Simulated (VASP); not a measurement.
CdS, 4 atoms in the cell. The structure is hexagonal, space group P6_3mc (No. 186). Conventional cell: a = 4.165 Å, b = 4.165 Å, c = 6.767 Å, α = 90.00°, β = 90.00°, γ = 120.00°. Within 3.4 Å of Cd (site symmetry 3m) lie 4 S at 2.54 to 2.55 Å. S (site symmetry 3m) has 4 Cd at 2.54 to 2.55 Å within 3.4 Å. 

| Item | Value |
| --- | --- |
| Program | VASP 6.6.1 |
| Task | single point |
| Functional | r2SCAN |
| Potentials or basis | VASP PAW PBE potentials, release 64 (Cd, S) |
| Cutoff | 550 eV |
| k mesh | 6 × 6 × 4 |
| Occupations | gaussian, width 0.01 eV |
| Spin | no spin polarisation |
| Dipole correction | no |
| Further INCAR settings | ALGO = Normal; EDIFF = 1e-06; NBANDS = 26 |

Potentials or basis: VASP PAW PBE potentials, release 64 (Cd, S).

The run is started by

```sh
$ cat potpaw_PBE.64/Cd/POTCAR potpaw_PBE.64/S/POTCAR > POTCAR
$ cp INCAR.step1 INCAR
$ mpirun -np 1 vasp_std > vasp.out
$ cp INCAR.step2 INCAR
$ mpirun -np 1 vasp_std > vasp.out
```

Hardware: 1 thread of Intel Xeon 8481C (shared host).

Question: Estimate the wall time of this run.

Answer: Run time: 2.6 min on 1 thread of Intel Xeon 8481C (shared host), peak memory 0.26 GiB. Counts: k points 21.
